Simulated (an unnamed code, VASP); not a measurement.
**TiPdC4N4 in VASP and in the unnamed code**

INCAR

```
SYSTEM = TiPdC4N4
PREC     = Accurate       ! precision mode
ENCUT    = 520            ! plane-wave cutoff, eV
EDIFF    = 1E-6           ! SCF threshold, eV
ISMEAR   = 0              ! smearing method
SIGMA    = 0.1            ! smearing width, eV
LREAL    = .False.        ! projectors in reciprocal space
LASPH    = .True.         ! aspherical terms in the spheres
NELM     = 150            ! most SCF steps
ALGO     = Normal         ! electronic algorithm
ISIF     = 2              ! what is computed and relaxed
LWAVE    = .False.        ! write WAVECAR
LCHARG   = .False.        ! write CHGCAR
ISPIN    = 2              ! spin polarisation
MAGMOM   = 1 0 0 0 0 0 0 0 0 0 ! initial moments
LORBIT   = 11             ! projections on sites
LMAXMIX  = 4              ! l up to which the mixer works
GGA      = PE             ! functional
NBANDS   = 44             ! bands
```

File KPOINTS:

```
Automatic mesh
0
Gamma
  4 4 4
  0 0 0
```

Contents of POSCAR:

```
TiPdC4N4
1.0
    5.9328513700      0.0000000000      0.0000000000
    0.0000000000      5.9328513700      0.0000000000
    0.0000000000      0.0000000000      5.9328513700
Ti Pd C N
1 1 4 4
Direct
    0.5000000000      0.5000000000      0.5000000000
    0.0000000000      0.0000000000      0.0000000000
    0.1885947800      0.1885947800      0.1885947800
    0.1885947800      0.8114052200      0.8114052200
    0.8114052200      0.1885947800      0.8114052200
    0.8114052200      0.8114052200      0.1885947800
    0.3024523200      0.3024523200      0.3024523200
    0.3024523200      0.6975476800      0.6975476800
    0.6975476800      0.3024523200      0.6975476800
    0.6975476800      0.6975476800      0.3024523200
```

Input for the unnamed code:

```yaml
crystal:
  lattice:
    - [5.93285137, 0.0, 0.0]
    - [0.0, 5.93285137, 0.0]
    - [0.0, 0.0, 5.93285137]
  atoms:
    - { symbol: Ti, position: [0.5, 0.5, 0.5], spin: 1.0 }
    - { symbol: Pd, position: [0.0, 0.0, 0.0] }
    - { symbol: C, position: [0.18859478, 0.18859478, 0.18859478] }
    - { symbol: C, position: [0.18859478, 0.81140522, 0.81140522] }
    - { symbol: C, position: [0.81140522, 0.18859478, 0.81140522] }
    - { symbol: C, position: [0.81140522, 0.81140522, 0.18859478] }
    - { symbol: "N", position: [0.30245232, 0.30245232, 0.30245232] }
    - { symbol: "N", position: [0.30245232, 0.69754768, 0.69754768] }
    - { symbol: "N", position: [0.69754768, 0.30245232, 0.69754768] }
    - { symbol: "N", position: [0.69754768, 0.69754768, 0.30245232] }
basis:
  ecutwfc: 420
kpoints:
  mp_grid: { grid: [4, 4, 4] }
hamiltonian:
  xc: pbe
scf:
  occupations: { method: gaussian, width: 0.1 }
  lower_state_search: "off"
output:
  forces: true
  stress: true
  eigenvalues: true
  populations: true
magnetization:
  spin_polarized: true
```

Alike in both runs: task single point; functional PBE; k mesh 4 × 4 × 4; occupations gaussian, width 0.1 eV; collinear spin.

|  | VASP | unnamed code |
| --- | --- | --- |
| version | VASP 6.6.1 | unnamed code |
| potentials or method | VASP PAW PBE potentials, release 64 (Ti_sv, Pd, C, N) | scalar-relativistic, plane waves, PAW |
| plane-wave cutoff (eV) | 520 | 420 |
| valence electrons in the cell | 58 | 66 |

|  | VASP | unnamed code | unnamed code less VASP |
| --- | --- | --- | --- |
| gap on the k mesh at the Fermi level (eV) | 0.68 | 0.68 | +0.006 |
| least direct gap on the mesh (eV) | 0.71 | 0.72 | +0.006 |
| pressure (GPa) | 1.7 | 1.4 | -0.32 |
| rms of the force components (eV/Å) | 1.659 | 1.488 | -0.1710 |
| net moment per atom (μB) | 0.00 | 0.00 | 0.000 |

Atom by atom the forces differ by 0.193 eV/Å (rms over components). VASP's potentials hold 58 valence electrons a cell and the unnamed code's 66, so a difference there can come from the potentials and not from the codes. The unnamed code's warnings: seeded moment not kept.

Noted on VASP's run: the standard files for N, O and F lose accuracy on very short bonds.

How long it took:

|  | VASP | unnamed code |
| --- | --- | --- |
| wall time | not given | 17 s |
| run on | 1 core | 1 thread |
| processor | Intel Xeon Platinum 8488C (Sapphire Rapids) | Intel Xeon 6975P-C (Granite Rapids) |
| launch command | `mpirun -np 1 vasp_std > vasp.out` | `dft run input.yaml --threads 1 --pin off --max-ram 2560MiB --backend cpu --events-out ev --progress --plain --runs-dir out` |

Each run was timed once on a host shared with other jobs, which can slow it. A time includes anything else that the run computed. The unnamed code was a development build. These times show the scale of the cost.
